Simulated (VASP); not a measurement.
Input of a VASP 6.6.1 run:

The input INCAR:

```
SYSTEM = BiSb
ALGO = Normal ; DIPOL = 0.5 0.5 0.500
EDIFF = 1E-6 ; ENCUT = 400
GGA = PE ; GGA_COMPAT = .False.
IDIPOL = 3 ; ISIF = 2
ISMEAR = 0 ; IVDW = 12
LASPH = .True. ; LCHARG = .False.
LDIPOL = .True. ; LREAL = .False.
LWAVE = .False. ; NBANDS = 17
NELM = 120 ; NELMDL = -8
PREC = Accurate ; SIGMA = 0.02
```

The input KPOINTS:

```
k-points
0
Gamma
  9 9 1
  0 0 0
```

Contents of POSCAR:

```
BiSb
1.0
    4.2700000000      0.0000000000      0.0000000000
   -2.1350000000      3.6979284742      0.0000000000
    0.0000000000      0.0000000000     28.0000000000
Sb Bi
1 1
Direct
    0.3333333333      0.6666666667      0.5260000000
    0.6666666667      0.3333333333      0.4740000000
```

Potentials or basis: VASP PAW PBE potentials, release 64 (Sb, Bi_d).

Launch:

```bash
$ cat potpaw_PBE.64/Sb/POTCAR potpaw_PBE.64/Bi_d/POTCAR > POTCAR
$ mpirun -np 1 vasp_std > vasp.out
```

Problem. What does it give for the band gap on the k mesh?

Solution. 0.50 eV (least direct gap 0.51 eV).

Problem. What does it give for the dispersion energy per atom?

Solution. -0.223 eV.

Forces in eV/Å, atoms in the order of the input:
```
Sb   0.000  0.000  1.848
Bi   0.000  0.000 -1.848
```

Caveat: spin-orbit coupling is left out, which moves the levels of the heavy elements.

Timing: the PBE+D3(BJ) single point behind this (2 atoms in its input) took 3.2 min (wall time) on one MPI rank of Intel Xeon (Emerald Rapids). The host was shared with other jobs.
